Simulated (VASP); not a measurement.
# Al2H (P6_422) in VASP: single point with PBEsol

Aim: the single point of Al2H with PBEsol.

Everything below comes from runs of VASP 6.6.1. Logs are shortened: lines on timing, memory, paths and dates and some standing lists are left out, and cuts for length are marked.

## (1) The cell of the first run

The structure is hexagonal, space group P6_422 (No. 181). Conventional cell: a = 4.430 Å, b = 4.430 Å, c = 6.171 Å, α = 90.00°, β = 90.00°, γ = 120.00°. Within 3.2 Å of H (site symmetry 222) lie 10 Al at 2.43 to 2.60 Å and 4 H at 3.02 Å. Within 3.2 Å of Al (site symmetry 2) lie 9 Al at 2.40 to 3.07 Å and 5 H at 2.43 to 2.60 Å.

## (2) Single point, PBEsol

File POSCAR:

```
Al2H
1.0
    4.4301340000      0.0000000000      0.0000000000
   -2.2150670000      3.8366120000      0.0000000000
    0.0000000000      0.0000000000      6.1710040000
H Al
3 6
Direct
    0.5000000000      0.5000000000      0.1667000000
    0.0000000000      0.5000000000      0.8333700000
    0.5000000000      0.0000000000      0.5000300000
    0.8382000000      0.1618000000      0.1667000000
    0.6764000000      0.8382000000      0.8333700000
    0.8382000000      0.6764000000      0.5000300000
    0.1618000000      0.8382000000      0.1667000000
    0.3236000000      0.1618000000      0.8333700000
    0.1618000000      0.3236000000      0.5000300000
```

File INCAR.step1:

```
PREC     = Accurate       # precision mode
ENCUT    = 520            # plane-wave cutoff, eV
EDIFF    = 1E-6           # SCF threshold, eV
ISMEAR   = -1             # smearing method
SIGMA    = 0.1            # smearing width, eV
LREAL    = False          # projectors in reciprocal space
LASPH    = True           # aspherical terms in the spheres
NELM     = 60             # most SCF steps
ALGO     = Normal         # electronic algorithm
ISIF     = 2              # what is computed and relaxed
LWAVE    = False          # write WAVECAR
LCHARG   = True           # write CHGCAR
GGA      = PS             # functional
NBANDS   = 20             # bands
```

File KPOINTS.step1:

```
regular mesh
0
Gamma
  9 9 6
```

File INCAR.step2:

```
PREC     = Accurate       # precision mode
ENCUT    = 520            # plane-wave cutoff, eV
EDIFF    = 1E-6           # SCF threshold, eV
ISMEAR   = -5             # smearing method
SIGMA    = 0.1            # smearing width, eV
LREAL    = False          # projectors in reciprocal space
LASPH    = True           # aspherical terms in the spheres
NELM     = 60             # most SCF steps
ALGO     = Normal         # electronic algorithm
ISIF     = 2              # what is computed and relaxed
LWAVE    = False          # write WAVECAR
LCHARG   = False          # write CHGCAR
GGA      = PS             # functional
LORBIT   = 11             # projections on sites
NBANDS   = 20             # bands
NEDOS    = 2001           # points of the DOS
ICHARG   = 11             # starting density
```

File KPOINTS.step2:

```
regular mesh
0
Gamma
  14 14 9
```

Potentials or basis: VASP PAW PBE potentials, release 64 (H, Al).

Started as:

```bash
$ cat potpaw_PBE.64/H/POTCAR potpaw_PBE.64/Al/POTCAR > POTCAR
$ cp INCAR.step1 INCAR
$ cp KPOINTS.step1 KPOINTS
$ mpirun -np 1 vasp_std > vasp.out
$ cp INCAR.step2 INCAR
$ cp KPOINTS.step2 KPOINTS
$ mpirun -np 1 vasp_std > vasp.out
```

OUTCAR:

```text
PREC = Accurate
   ENCUT = 520
   EDIFF = 1E-6
   ISMEAR = -5
   LREAL = False
   LASPH = True
   NELM = 60
   ISIF = 2
   GGA = PS
   LORBIT = 11
   ICHARG = 11

 ion  position               nearest neighbor table
   1  0.500  0.500  0.167-
   2  0.000  0.500  0.833-
   3  0.500  0.000  0.500-
   4  0.838  0.162  0.167-   9 2.40   5 2.40   7 2.48   7 2.60   7 2.60   8 2.98   6 2.98   8 3.07
                             6 3.07
   5  0.676  0.838  0.833-   4 2.40   6 2.40   8 2.48   8 2.60   8 2.60   7 2.98   9 2.98   7 3.07
                             9 3.07
   6  0.838  0.676  0.500-   7 2.40   5 2.40   9 2.48   9 2.60   9 2.60   4 2.98   8 2.98   4 3.07
                             8 3.07
   7  0.162  0.838  0.167-   6 2.40   8 2.40   4 2.48   4 2.60   4 2.60   5 2.98   9 2.98   5 3.07
                             9 3.07
   8  0.324  0.162  0.833-   7 2.40   9 2.40   5 2.48   5 2.60   5 2.60   4 2.98   6 2.98   4 3.07
                             6 3.07
   9  0.162  0.324  0.500-   4 2.40   8 2.40   6 2.48   6 2.60   6 2.60   7 2.98   5 2.98   7 3.07
                             5 3.07

  LATTYP: Found a hexagonal cell.
 ALAT       =     4.4301340000
 C/A-ratio  =     1.3929610256

  Lattice vectors:

 A1 = (   4.4301340000,   0.0000000000,   0.0000000000)
 A2 = (  -2.2150670000,   3.8366120000,   0.0000000000)
 A3 = (   0.0000000000,   0.0000000000,   6.1710040000)

Analysis of symmetry for initial positions (statically):
=====================================================================
 Subroutine PRICEL returns:
 Original cell was already a primitive cell.

 Routine SETGRP: Setting up the symmetry group for a
 hexagonal supercell.

 Subroutine GETGRP returns: Found  4 space group operations
 (whereof  2 operations were pure point group operations)
 out of a pool of 24 trial point group operations.

The static configuration has the point symmetry C_2 .
 The point group associated with its full space group is D_2 .

Analysis of symmetry for dynamics (positions and initial velocities):
=====================================================================
 Subroutine PRICEL returns:
 Original cell was already a primitive cell.

 Routine SETGRP: Setting up the symmetry group for a
 hexagonal supercell.

 Subroutine GETGRP returns: Found  4 space group operations
 (whereof  2 operations were pure point group operations)
 out of a pool of 24 trial point group operations.

The dynamic configuration has the point symmetry C_2 .
 The point group associated with its full space group is D_2 .

 Subroutine INISYM returns: Found  4 space group operations
 (whereof  2 operations are pure point group operations),
 and found     1 'primitive' translations

----------------------------------------------------------------------------------------

                                     Primitive cell

  volume of cell :     104.8867

  direct lattice vectors                    reciprocal lattice vectors
     4.430134000  0.000000000  0.000000000     0.225726806  0.130323317  0.000000000
    -2.215067000  3.836612000  0.000000000     0.000000000  0.260646633  0.000000000
     0.000000000  0.000000000  6.171004000     0.000000000  0.000000000  0.162048185

  length of vectors
     4.430134000  4.430136956  6.171004000     0.260646807  0.260646633  0.162048185

  position of ions in fractional coordinates (direct lattice)
     0.500000000  0.500000000  0.166700000
     0.000000000  0.500000000  0.833370000
     0.500000000  0.000000000  0.500030000
     0.838200000  0.161800000  0.166700000
     0.676400000  0.838200000  0.833370000
     0.838200000  0.676400000  0.500030000
     0.161800000  0.838200000  0.166700000
     0.323600000  0.161800000  0.833370000
     0.161800000  0.323600000  0.500030000

  ion indices of the primitive-cell ions
   primitive index   ion index
                 1           1
                 2           2
                 3           3
                 4           4
                 5           5
                 6           6
                 7           7
                 8           8
                 9           9

----------------------------------------------------------------------------------------

 KPOINTS: regular mesh

Automatic generation of k-mesh.
 Grid dimensions read from file:
 generate k-points for:   14   14    9

 Generating k-lattice:

  Cartesian coordinates                     Fractional coordinates (reciprocal lattice)
     0.016123343  0.009308808  0.000000000     0.071428571  0.000000000  0.000000000
     0.000000000  0.018617617  0.000000000     0.000000000  0.071428571  0.000000000
     0.000000000  0.000000000  0.018005354     0.000000000  0.000000000  0.111111111

  Length of vectors
     0.018617629  0.018617617  0.018005354

  Shift w.r.t. Gamma in fractional coordinates (k-lattice)
     0.000000000  0.000000000  0.000000000

 TETIRR: Found   2653 inequivalent tetrahedra from    10584

 Subroutine IBZKPT returns following result:
 ===========================================

 Found    285 irreducible k-points:

 Following reciprocal coordinates:
            Coordinates               Weight
  0.000000  0.000000  0.000000      1.000000
  0.071429 -0.000000  0.000000      4.000000
 -0.071429  0.071429  0.000000      2.000000
  0.142857  0.000000  0.000000      4.000000
 -0.142857  0.142857  0.000000      2.000000
  0.214286  0.000000  0.000000      4.000000
[... 16 lines left out ...]
 -0.285714  0.214286  0.000000      4.000000
  0.285714  0.071429  0.000000      4.000000
 [... further k-points ...]
   k-points           NKPTS =    285   k-points in BZ     NKDIM =    285   number of bands    NBANDS=     20
   number of dos      NEDOS =   2001   number of ions     NIONS =      9
   total plane-waves  NPLWV =  62208
   dimension x,y,z NGX =    36 NGY =   36 NGZ =   48
   dimension x,y,z NGXF=    72 NGYF=   72 NGZF=   96
   ions per type =               3   6
   NGX,Y,Z   is equivalent  to a cutoff of  13.51, 13.51, 12.93 a.u.
   NGXF,Y,Z  is equivalent  to a cutoff of  27.02, 27.02, 25.86 a.u.
 SYSTEM =  unknown system
   PREC   = accura    normal or accurate (medium, high low for compatibility)
   ISTART =      0    job   : 0-new  1-cont  2-samecut
   ICHARG =     11    charge: 1-file 2-atom 10-const
   ISPIN  =      1    spin polarized calculation?
   LNONCOLLINEAR =      F non collinear calculations
   LSORBIT =      F    spin-orbit coupling
   LASPH  =      T    aspherical Exc in radial PAW
   ENCUT  =  520.0 eV  38.22 Ry    6.18 a.u.   8.24  8.24 11.47*2*pi/ulx,y,z
   NELM   =     60;   NELMIN=  2; NELMDL=  0     # of ELM steps
   EDIFF  = 0.1E-05   stopping-criterion for ELM
   LREAL  =      F    real-space projection
   EDIFFG = 0.1E-04   stopping-criterion for IOM
   NSW    =      0    number of steps for IOM
   IBRION =     -1    ionic relax: 0-MD 1-quasi-New 2-CG
   NFREE  =      0    steps in history (QN), initial steepest desc. (CG)
   ISIF   =      2    stress and relaxation
   ISYM   =      2    0-nonsym 1-usesym 2-fastsym
   POTIM  = 0.5000    time-step for ionic-motion
   TEBEG  =    0.0;   TEEND  =   0.0 temperature during run
   PSTRESS=    0.0 pullay stress
   NELECT =      21.0000    total number of electrons
   NUPDOWN=      -1.0000    fix difference up-down
   EMIN   =  10.00;   EMAX   =-10.00  energy-range for DOS
   EFERMI =   0.00;   METHOD = LEGACY
   ISMEAR =    -5;   SIGMA  =   0.10  broadening in eV -4-tet -1-fermi 0-gaus
   EFERMI_NEDOS =   21; number of points for ismear=-14 and -15
   IALGO  =     38    algorithm
   IMIX   =      4    mixing-type and parameters
     AMIX     =   0.40;   BMIX     =  1.00
     AMIX_MAG =   1.60;   BMIX_MAG =  1.00
  volume/ion in A,a.u.               =      11.65        78.65
  Fermi-wavevector in a.u.,A,eV,Ry     =   0.957726  1.809839 12.479784  0.917238
  Thomas-Fermi vector in A             =   2.086769
   LORBIT       =     11    0 simple, 1 ext, 2 COOP (PROOUT), +10 PAW based schemes
   GGA     = PS    functional components
   LHFCALC =     F    Hartree Fock is set to
   AEXX    =    0.0000 exact exchange contribution
   IVDW    =     0    specifies the selected vdW correction
   LEPSILON=     F    determine dielectric tensor
   LRPA    =     F    only Hartree local field effects (RPA)
 non-spin polarized calculation
 Fermi weights with tetrahedron method with Bloechl corrections
  energy-cutoff  :      520.00
  volume of cell :      104.89
 maximum number of plane-waves:      2842
 NGX is ok and might be reduce to    36

 number of electron      20.9999999 magnetization

 Free energy of the ion-electron system (eV)
  ---------------------------------------------------
  ext. energy  EPLUGINS =         0.00000000
  ---------------------------------------------------
  free energy    TOTEN  =       -29.01429984 eV

  energy without entropy =      -29.01429984  energy(sigma->0) =      -29.01429984

 E-fermi :   7.7480     XC(G=0): -10.3852

 val. band max:        7.8021901627   @ k =  -0.4286   0.3571   0.0000
 cond. band min:       7.6645908803   @ k =  -0.0714   0.1429   0.4444
 fundamental gap:     -0.1375992824
 Fermi energy:         7.7480156501

 k-point     1 :       0.0000    0.0000    0.0000
  band No.  band energies     occupation
      1      -4.1442      2.00000
      2      -0.3824      2.00000
      3      -0.3823      2.00000
      4       4.3968      2.00000
      5       4.6450      2.00000
      6       4.6450      2.00000
[... 12 lines left out ...]
     19      11.1425      0.00000
     20      11.1425      0.00000

 k-point     2 :       0.0714   -0.0000    0.0000
  band No.  band energies     occupation
      1      -4.0938      2.00000
      2      -0.3351      2.00000
      3      -0.3338      2.00000
      4       3.8788      2.00000
      5       4.4131      2.00000
      6       4.4470      2.00000
[... 12 lines left out ...]
     19      11.1751      0.00000
     20      11.2079      0.00000
[... 465 lines left out ...]
      3       0.2448      2.00000
      4       1.3321      2.00000
      5       2.7026      2.00000
      6       4.4791      2.00000
[... 12 lines left out ...]
     19      11.9285      0.00000
     20      12.8160      0.00000

 k-point    24 :       0.2857    0.0714    0.0000
  band No.  band energies     occupation
      1      -3.0961      2.00000
      2       0.3866      2.00000
      3       0.5819      2.00000
      4       0.6267      2.00000
      5       2.4237      2.00000
      6       3.8715      2.00000
[... 12 lines left out ...]
     19      12.8591      0.00000
     20      13.4600      0.00000

 [... further k-points ...]

------------------------ aborting loop because EDIFF is reached ----------------------------------------

  FORCE on cell =-STRESS in cart. coord.  units (eV):
  Direction    XX          YY          ZZ          XY          YZ          ZX
  --------------------------------------------------------------------------------------
  -------------------------------------------------------------------------------------
  Total        7.9810230      7.9852487     12.2815897      0.0036473      0.0000000      0.0000000
  in kB      121.9125940    121.9771436    187.6050804      0.0557137      0.0000000      0.0000000
  external PRESSURE =     143.8316060 kB  Pullay stress =       0.0000000 kB

 VOLUME and BASIS-vectors are now :
 -----------------------------------------------------------------------------
  energy-cutoff  :      520.00
  volume of cell :      104.89
      direct lattice vectors                 reciprocal lattice vectors
     4.430134000  0.000000000  0.000000000     0.225726806  0.130323317  0.000000000
    -2.215067000  3.836612000  0.000000000     0.000000000  0.260646633  0.000000000
     0.000000000  0.000000000  6.171004000     0.000000000  0.000000000  0.162048185

 POSITION                                       TOTAL-FORCE (eV/Angst)
 -----------------------------------------------------------------------------------
      1.10753      1.91831      1.02871        -0.000000      0.000000      0.000000
     -1.10753      1.91831      5.14273        -0.000000      0.000000      0.000391
      2.21507      0.00000      3.08569        -0.000000      0.000000     -0.000391
      3.35494      0.62076      1.02871        -1.244956      0.718776      0.000000
      1.13987      3.21585      5.14273        -1.244738     -0.718327     -0.000663
      2.21507      2.59508      3.08569         0.000280     -1.437139      0.000663
     -1.13987      3.21585      1.02871         1.244956     -0.718776      0.000000
      1.07519      0.62076      5.14273         1.244738      0.718327     -0.000663
      0.00000      1.24153      3.08569        -0.000280      1.437139      0.000663
 -----------------------------------------------------------------------------------
    total drift:                                0.000000     -0.000000     -0.000000

  FREE ENERGIE OF THE ION-ELECTRON SYSTEM (eV)
  ---------------------------------------------------
  free  energy   TOTEN  =       -29.0142998367 eV

  energy  without entropy=      -29.0142998367  energy(sigma->0) =      -29.01429984

 total charge

# of ion       s       p       d       tot
------------------------------------------
    1        0.419   0.012   0.000   0.431
    2        0.419   0.012   0.000   0.431
    3        0.419   0.012   0.000   0.431
    4        0.470   0.381   0.000   0.851
    5        0.470   0.381   0.000   0.851
    6        0.470   0.381   0.000   0.851
    7        0.470   0.381   0.000   0.851
    8        0.470   0.381   0.000   0.851
    9        0.470   0.381   0.000   0.851
--------------------------------------------------
tot          4.080   2.320   0.000   6.399
```

Run time: 7.8 min. Hardware: 1 thread of Intel Xeon Platinum 8259CL at 2.50GHz (Skylake/Cascade Lake), shared host; peak memory 0.56 GiB.

What came out:

```
Valence electrons inside the program's atomic spheres : H 0.43; Al 0.85
```

Levels at points of the mesh, in eV from the Fermi level:
```csv
k point,band 6,band 7,band 8,band 9,band 10,band 11,band 12,band 13,band 14,band 15
"(0.00, 0.00, 0.00)",-3.10,-1.56,-1.56,-0.35,-0.08,-0.06,-0.06,0.56,0.91,0.91
"(0.50, 0.00, 0.00)",-5.04,-4.76,-4.58,-1.03,-0.94,-0.81,-0.75,3.38,4.27,4.40
"(0.50, 0.50, 0.00)",-5.04,-4.76,-4.58,-1.03,-0.94,-0.81,-0.75,3.38,4.27,4.40
```

Caveat: the PAW data sets were made with another functional, which shifts forces and pressure a little.
